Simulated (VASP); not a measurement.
SbP5:

```
Sb P
1.0
     5.97530    0.00000    0.00000
    -2.98765    5.17476    0.00000
     0.00000    0.00000    5.61683
Sb P
1 5
Direct
  0.00000 0.00000 0.00000
  0.67811 0.00000 0.50000
  0.32189 0.32189 0.50000
  0.00000 0.67811 0.50000
  0.66667 0.33333 0.00000
  0.33333 0.66667 0.00000
```

The cell was generated, and may not be a known phase.

| Property | Result |
| --- | --- |
| Program | VASP 6.6.1 |
| Task | relaxation of cell and atoms |
| Functional | PBE |
| Potentials or basis | VASP PAW PBE potentials, release 64 (Sb, P) |
| Cutoff | 600 eV |
| k mesh | 3 × 3 × 4 |
| Occupations | gaussian, width 0.1 eV |
| Spin | no spin polarisation |

At the start: pressure -15.0 GPa; volume 28.95 Å³/atom.

Task: How do energy, volume and symmetry change on relaxing?

Result: Over 21 steps the energy falls by 1038.2 meV/atom and the volume is 19.07 Å³/atom (-34.1 %); space group P-62m (No. 189, to 0.1 Å) before and after.

Step by step:
```
step  energy change (eV)  largest force (eV/Å)  pressure (GPa)  volume (Å³)
   1              0.0000                0.5102          -14.97       173.68
   2             -5.0000                0.5254           -7.76       114.17
   3             -5.3375                0.3930           -0.36       102.44
   4             -5.3376                0.3673            0.67       101.27
   5             -5.5515                0.5780            2.03        99.60
   6             -5.5626                0.6756            2.59        99.24
   7             -5.5721                0.8205            3.89        98.50
   8             -5.7822                1.0333            0.78       103.29
   9             -5.9313                1.2215           -1.05       108.71
  10             -6.0514                0.5534           -1.67       119.87
  11             -6.0550                0.9570           -1.71       115.86
  12             -6.0828                1.0580            2.63       117.00
  13             -6.1364                0.0191            0.52       116.53
  14             -6.2069                0.0255           -0.69       117.80
  15             -6.2126                0.0119           -1.05       118.19
  16             -6.2128                0.0094           -1.10       118.26
  17             -6.2220                0.2683            0.13       115.88
  18             -6.2220                0.2598            0.09       115.95
  19             -6.2285                0.0646           -0.03       114.65
  20             -6.2286                0.0432           -0.03       114.48
  21             -6.2290                0.0222           -0.04       114.44
```

Final structure:
```
Sb P
1.0
     4.96709    0.00000    0.00000
    -2.48355    4.30163    0.00000
     0.00000    0.00000    5.35615
Sb P
1 5
Direct
  0.00000 0.00000 0.00000
  0.74095 0.00000 0.50000
  0.25905 0.25905 0.50000
  0.00000 0.74095 0.50000
  0.66667 0.33333 0.00000
  0.33333 0.66667 0.00000
```

Caveat: the k points lie up to 0.49 Å⁻¹ apart in the final cell, too coarse for converged energies and pressures of a metal; the volume moved by over 15 % at a fixed basis, so the end points are rough; the highest band is partly filled, so the run has too few bands.

Time and hardware: the PBE cell relaxation behind this (6 atoms in its input) took 11 min of wall time on one MPI rank of Intel Xeon Platinum 8375C (Ice Lake). The command was `mpirun -np 1 vasp_std > vasp.out`. The host was shared, so the time is rough.
